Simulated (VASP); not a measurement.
# GaN (P3m1) in VASP: further runs

The runs below take GaN through single point, with r2SCAN.

Everything below comes from runs of VASP 6.6.1. Logs are shortened: lines on timing, memory, paths and dates and some standing lists are left out, and cuts for length are marked.

## 1. The cell of the first run

The structure is trigonal, space group P3m1 (No. 156). The conventional cell has a = 3.183 Å, b = 3.183 Å, c = 5.184 Å, α = 90.00°, β = 90.00°, γ = 120.00°. Within 2.5 Å of Ga (site symmetry 3m) lie 4 N at 1.88 to 1.97 Å. Within 2.5 Å of Ga (site symmetry 3m) lie 4 N at 1.92 to 2.02 Å. N (site symmetry 3m) has 4 Ga at 1.88 to 1.92 Å within 2.5 Å. Within 2.6 Å of N (site symmetry 3m) lie 4 Ga at 1.97 to 2.02 Å.

## 2. Single point, r2SCAN (mode 6 (335.5 1/cm) frozen in, largest displacement +0.075 Å)

The input, POSCAR:

```
GaN
1.0
    3.1830984299      0.0000000000      0.0000000000
   -1.5915492150      2.7566441030      0.0000000000
    0.0000000000      0.0000000000      5.1835962425
Ga N
2 2
Direct
    0.3333333333      0.6666666667      1.0135788241
    0.6666666667      0.3333333333      0.4846413851
    0.3333333333      0.6666666667      0.3772130611
    0.6666666667      0.3333333333      0.8745667297
```

The input, INCAR.step1:

```
SYSTEM = GaN
PREC = Accurate ; ENCUT = 520
ISMEAR = 0 ; SIGMA = 0.05
LREAL = .False. ; LASPH = .True.
NELM = 80 ; NBANDS = 26
GGA = PE ; ALGO = Normal
EDIFF = 1E-4 ; LWAVE = .True.
LCHARG = .False.
```

The input, INCAR.step2:

```
SYSTEM = GaN
PREC = Accurate ; ENCUT = 520
EDIFF = 1E-6 ; ISMEAR = 0
SIGMA = 0.05 ; LREAL = .False.
LASPH = .True. ; NELM = 80
ALGO = Normal ; ISIF = 2
LWAVE = .False. ; LCHARG = .True.
METAGGA = R2SCAN ; LMIXTAU = .True.
LELF = .True. ; LVHAR = .True.
NBANDS = 26 ; ISTART = 1
```

The input, KPOINTS:

```
regular mesh
0
Gamma
  12 12 6
  0 0 0
```

Potentials or basis: VASP PAW PBE potentials, release 64 (Ga_d, N).

Run with:

```console
cat potpaw_PBE.64/Ga_d/POTCAR potpaw_PBE.64/N/POTCAR > POTCAR
cp INCAR.step1 INCAR
mpirun -np 1 vasp_std > vasp.out
cp INCAR.step2 INCAR
mpirun -np 1 vasp_std > vasp.out
```

OUTCAR:

```text
SYSTEM = GaN
   PREC = Accurate
   ENCUT = 520
   EDIFF = 1E-6
   ISMEAR = 0
   LREAL = .False.
   LASPH = .True.
   NELM = 80
   ISIF = 2
   METAGGA = R2SCAN
   ISTART = 1

 ion  position               nearest neighbor table
   1  0.333  0.667  0.014-   3 1.88   4 1.97   4 1.97   4 1.97
   2  0.667  0.333  0.485-   3 1.92   3 1.92   3 1.92   4 2.02
   3  0.333  0.667  0.377-   1 1.88   2 1.92   2 1.92   2 1.92
   4  0.667  0.333  0.875-   1 1.97   1 1.97   1 1.97   2 2.02

  LATTYP: Found a hexagonal cell.
 ALAT       =     3.1830984299
 C/A-ratio  =     1.6284750084

  Lattice vectors:

 A1 = (   3.1830984299,   0.0000000000,   0.0000000000)
 A2 = (  -1.5915492150,   2.7566441030,   0.0000000000)
 A3 = (   0.0000000000,   0.0000000000,   5.1835962425)

Analysis of symmetry for initial positions (statically):
=====================================================================
 Subroutine PRICEL returns:
 Original cell was already a primitive cell.

 Routine SETGRP: Setting up the symmetry group for a
 hexagonal supercell.

 Subroutine GETGRP returns: Found  6 space group operations
 (whereof  6 operations were pure point group operations)
 out of a pool of 24 trial point group operations.

The static configuration has the point symmetry C_3v.

Analysis of symmetry for dynamics (positions and initial velocities):
=====================================================================
 Subroutine PRICEL returns:
 Original cell was already a primitive cell.

 Routine SETGRP: Setting up the symmetry group for a
 hexagonal supercell.

 Subroutine GETGRP returns: Found  6 space group operations
 (whereof  6 operations were pure point group operations)
 out of a pool of 24 trial point group operations.

The dynamic configuration has the point symmetry C_3v.

 Subroutine INISYM returns: Found  6 space group operations
 (whereof  6 operations are pure point group operations),
 and found     1 'primitive' translations

----------------------------------------------------------------------------------------

                                     Primitive cell

  volume of cell :      45.4843

  direct lattice vectors                    reciprocal lattice vectors
     3.183098430  0.000000000  0.000000000     0.314159308  0.181379961  0.000000000
    -1.591549215  2.756644103  0.000000000     0.000000000  0.362759922  0.000000000
     0.000000000  0.000000000  5.183596243     0.000000000  0.000000000  0.192916260

  length of vectors
     3.183098430  3.183098430  5.183596243     0.362759922  0.362759922  0.192916260

  position of ions in fractional coordinates (direct lattice)
     0.333333333  0.666666667  0.013578824
     0.666666667  0.333333333  0.484641385
     0.333333333  0.666666667  0.377213061
     0.666666667  0.333333333  0.874566730

  ion indices of the primitive-cell ions
   primitive index   ion index
                 1           1
                 2           2
                 3           3
                 4           4

----------------------------------------------------------------------------------------

 KPOINTS: regular mesh

Automatic generation of k-mesh.
 Grid dimensions read from file:
 generate k-points for:   12   12    6

 Generating k-lattice:

  Cartesian coordinates                     Fractional coordinates (reciprocal lattice)
     0.026179942  0.015114997  0.000000000     0.083333333  0.000000000  0.000000000
     0.000000000  0.030229994  0.000000000     0.000000000  0.083333333  0.000000000
     0.000000000  0.000000000  0.032152710     0.000000000  0.000000000  0.166666667

  Length of vectors
     0.030229994  0.030229994  0.032152710

  Shift w.r.t. Gamma in fractional coordinates (k-lattice)
     0.000000000  0.000000000  0.000000000

 Subroutine IBZKPT returns following result:
 ===========================================

 Found    100 irreducible k-points:

 Following reciprocal coordinates:
            Coordinates               Weight
  0.000000  0.000000  0.000000      1.000000
  0.083333  0.000000  0.000000      6.000000
  0.166667  0.000000  0.000000      6.000000
  0.250000  0.000000  0.000000      6.000000
  0.333333  0.000000  0.000000      6.000000
  0.416667  0.000000  0.000000      6.000000
[... 16 lines left out ...]
  0.166667  0.000000  0.166667      6.000000
  0.000000  0.166667  0.166667      6.000000
 [... further k-points ...]
   k-points           NKPTS =    100   k-points in BZ     NKDIM =    100   number of bands    NBANDS=     26
   number of dos      NEDOS =    301   number of ions     NIONS =      4
   total plane-waves  NPLWV =  23040
   dimension x,y,z NGX =    24 NGY =   24 NGZ =   40
   dimension x,y,z NGXF=    48 NGYF=   48 NGZF=   80
   ions per type =               2   2
   NGX,Y,Z   is equivalent  to a cutoff of  12.53, 12.53, 12.83 a.u.
   NGXF,Y,Z  is equivalent  to a cutoff of  25.07, 25.07, 25.66 a.u.
 SYSTEM =  GaN
   PREC   = accura    normal or accurate (medium, high low for compatibility)
   ISTART =      1    job   : 0-new  1-cont  2-samecut
   ICHARG =      0    charge: 1-file 2-atom 10-const
   ISPIN  =      1    spin polarized calculation?
   LNONCOLLINEAR =      F non collinear calculations
   LSORBIT =      F    spin-orbit coupling
   LASPH  =      T    aspherical Exc in radial PAW
   ENCUT  =  520.0 eV  38.22 Ry    6.18 a.u.   5.92  5.92  9.64*2*pi/ulx,y,z
   NELM   =     80;   NELMIN=  2; NELMDL=  0     # of ELM steps
   EDIFF  = 0.1E-05   stopping-criterion for ELM
   LREAL  =      F    real-space projection
   EDIFFG = 0.1E-04   stopping-criterion for IOM
   NSW    =      0    number of steps for IOM
   IBRION =     -1    ionic relax: 0-MD 1-quasi-New 2-CG
   NFREE  =      0    steps in history (QN), initial steepest desc. (CG)
   ISIF   =      2    stress and relaxation
   ISYM   =      2    0-nonsym 1-usesym 2-fastsym
   POTIM  = 0.5000    time-step for ionic-motion
   TEBEG  =    0.0;   TEEND  =   0.0 temperature during run
   PSTRESS=    0.0 pullay stress
   NELECT =      36.0000    total number of electrons
   NUPDOWN=      -1.0000    fix difference up-down
   EMIN   =  10.00;   EMAX   =-10.00  energy-range for DOS
   EFERMI =   0.00;   METHOD = LEGACY
   ISMEAR =     0;   SIGMA  =   0.05  broadening in eV -4-tet -1-fermi 0-gaus
   EFERMI_NEDOS =   21; number of points for ismear=-14 and -15
   IALGO  =     38    algorithm
   IMIX   =      4    mixing-type and parameters
     AMIX     =   0.40;   BMIX     =  1.00
     AMIX_MAG =   1.60;   BMIX_MAG =  1.00
  volume/ion in A,a.u.               =      11.37        76.74
  Fermi-wavevector in a.u.,A,eV,Ry     =   1.514334  2.861676 31.200984  2.293208
  Thomas-Fermi vector in A             =   2.624005
   LORBIT       =      0    0 simple, 1 ext, 2 COOP (PROOUT), +10 PAW based schemes
   METAGGA = R2SCAN    functional components
   LHFCALC =     F    Hartree Fock is set to
   AEXX    =    0.0000 exact exchange contribution
   IVDW    =     0    specifies the selected vdW correction
   LEPSILON=     F    determine dielectric tensor
   LRPA    =     F    only Hartree local field effects (RPA)
 non-spin polarized calculation
 Gauss-broadening in eV      SIGMA  =   0.05
  energy-cutoff  :      520.00
  volume of cell :       45.48
 maximum number of plane-waves:      1248
   NGX = 11   NGY = 11   NGZ = 19

 number of electron      35.9999996 magnetization

 Free energy of the ion-electron system (eV)
  ---------------------------------------------------
  ext. energy  EPLUGINS =         0.00000000
  ---------------------------------------------------
  free energy    TOTEN  =       -43.65585530 eV

  energy without entropy =      -43.65585530  energy(sigma->0) =      -43.65585530

 E-fermi :   5.6060     XC(G=0): -12.6630

 val. band max:        5.3047032209   @ k =   0.0000   0.0000   0.0000
 cond. band min:       7.3666150775   @ k =   0.0000   0.0000   0.0000
 fundamental gap:      2.0619118566
 Fermi energy:         5.6059973634

 k-point     1 :       0.0000    0.0000    0.0000
  band No.  band energies     occupation
      1     -12.0071      2.00000
      2     -10.4837      2.00000
      3      -8.9660      2.00000
      4      -8.9660      2.00000
      5      -8.7817      2.00000
      6      -8.6338      2.00000
[... 18 lines left out ...]
     25      17.5743      0.00000
     26      17.5743      0.00000

 k-point     2 :       0.0833    0.0000    0.0000
  band No.  band energies     occupation
      1     -11.9450      2.00000
      2     -10.4564      2.00000
      3      -8.9522      2.00000
      4      -8.9520      2.00000
      5      -8.7721      2.00000
      6      -8.6378      2.00000
[... 18 lines left out ...]
     25      17.2285      0.00000
     26      17.7122      0.00000

 k-point     3 :       0.1667    0.0000    0.0000
  band No.  band energies     occupation
      1     -11.7771      2.00000
      2     -10.3839      2.00000
      3      -8.9148      2.00000
      4      -8.9052      2.00000
      5      -8.7496      2.00000
      6      -8.6428      2.00000
[... 18 lines left out ...]
     25      17.3344      0.00000
     26      18.0294      0.00000

 k-point     4 :       0.2500    0.0000    0.0000
  band No.  band energies     occupation
      1     -11.5564      2.00000
      2     -10.2899      2.00000
      3      -8.8682      2.00000
      4      -8.8368      2.00000
      5      -8.7204      2.00000
      6      -8.6308      2.00000
[... 18 lines left out ...]
     25      17.3629      0.00000
     26      18.5412      0.00000

 k-point     5 :       0.3333    0.0000    0.0000
  band No.  band energies     occupation
      1     -11.3550      2.00000
      2     -10.2031      2.00000
      3      -8.8304      2.00000
      4      -8.8103      2.00000
      5      -8.6851      2.00000
      6      -8.6157      2.00000
[... 18 lines left out ...]
     25      17.5457      0.00000
     26      19.2513      0.00000

 k-point     6 :       0.4167    0.0000    0.0000
  band No.  band energies     occupation
      1     -11.2258      2.00000
      2     -10.1459      2.00000
      3      -8.8144      2.00000
      4      -8.8107      2.00000
      5      -8.6625      2.00000
      6      -8.5955      2.00000
[... 427 lines left out ...]
 k-point    21 :       0.0833    0.0000    0.1667
  band No.  band energies     occupation
      1     -11.8950      2.00000
      2     -10.4618      2.00000
      3      -8.9527      2.00000
      4      -8.9526      2.00000
      5      -8.7591      2.00000
      6      -8.6396      2.00000
[... 18 lines left out ...]
     25      17.0347      0.00000
     26      17.5334      0.00000

 k-point    22 :       0.0000    0.0833    0.1667
  band No.  band energies     occupation
      1     -11.8950      2.00000
      2     -10.4618      2.00000
      3      -8.9535      2.00000
      4      -8.9519      2.00000
      5      -8.7575      2.00000
      6      -8.6381      2.00000
[... 18 lines left out ...]
     25      17.1276      0.00000
     26      17.4022      0.00000

 k-point    23 :       0.1667    0.0000    0.1667
  band No.  band energies     occupation
      1     -11.7341      2.00000
      2     -10.3821      2.00000
      3      -8.9152      2.00000
      4      -8.9073      2.00000
      5      -8.7469      2.00000
      6      -8.6353      2.00000
[... 18 lines left out ...]
     25      16.8784      0.00000
     26      17.9597      0.00000

 k-point    24 :       0.0000    0.1667    0.1667
  band No.  band energies     occupation
      1     -11.7343      2.00000
      2     -10.3818      2.00000
      3      -8.9138      2.00000
      4      -8.9103      2.00000
      5      -8.7340      2.00000
      6      -8.6384      2.00000
[... 18 lines left out ...]
     25      16.9347      0.00000
     26      17.7096      0.00000

 [... further k-points ...]
[... 5 lines left out ...]
  --------------------------------------------------------------------------------------
  -------------------------------------------------------------------------------------
  Total        0.4876056      0.4876056      0.6361091     -0.0000000     -0.0000000     -0.0000000
  in kB       17.1758156     17.1758156     22.4068218     -0.0000000     -0.0000000     -0.0000000
  external PRESSURE =      18.9194843 kB  Pullay stress =       0.0000000 kB

 VOLUME and BASIS-vectors are now :
 -----------------------------------------------------------------------------
  energy-cutoff  :      520.00
  volume of cell :       45.48
      direct lattice vectors                 reciprocal lattice vectors
     3.183098430  0.000000000  0.000000000     0.314159308  0.181379961  0.000000000
    -1.591549215  2.756644103  0.000000000     0.000000000  0.362759922  0.000000000
     0.000000000  0.000000000  5.183596243     0.000000000  0.000000000  0.192916260

 POSITION                                       TOTAL-FORCE (eV/Angst)
 -----------------------------------------------------------------------------------
     -0.00000      1.83776      0.07039        -0.000000      0.000000     -2.386266
      1.59155      0.91888      2.51219         0.000000     -0.000000      2.004678
     -0.00000      1.83776      1.95532        -0.000000      0.000000      0.181576
      1.59155      0.91888      4.53340        -0.000000      0.000000      0.200011
 -----------------------------------------------------------------------------------
    total drift:                                0.000006      0.000001      0.026927

  FREE ENERGIE OF THE ION-ELECTRON SYSTEM (eV)
  ---------------------------------------------------
  free  energy   TOTEN  =       -43.6558553048 eV

  energy  without entropy=      -43.6558553048  energy(sigma->0) =      -43.65585530
```

It took 3.8 min on 1 thread of Intel Xeon Platinum 8488C (Sapphire Rapids), shared host; peak memory 0.24 GiB.

What came out:

| Quantity | Value |
| --- | --- |
| Free energy | -43.6559 eV |
| Pressure | 1.9 GPa |
| Largest force | 2.386 eV/Å |
| Band gap on the k mesh | 2.06 eV, direct |

Forces in eV/Å, atoms in the order of the input:
```
Ga   0.000  0.000 -2.386
Ga   0.000  0.000  2.005
N    0.000  0.000  0.182
N    0.000  0.000  0.200
```

Stress tensor (GPa, compression positive):
```
1.72 0.00 0.00
0.00 1.72 0.00
0.00 0.00 2.24
```

Caveat: the cell differs from its parent crystal (mode 6 (335.5 1/cm) frozen in, largest displacement +0.075 Å); the PAW data sets were made with another functional, which shifts forces and pressure a little.

(Part 1 of 2 ends here.)
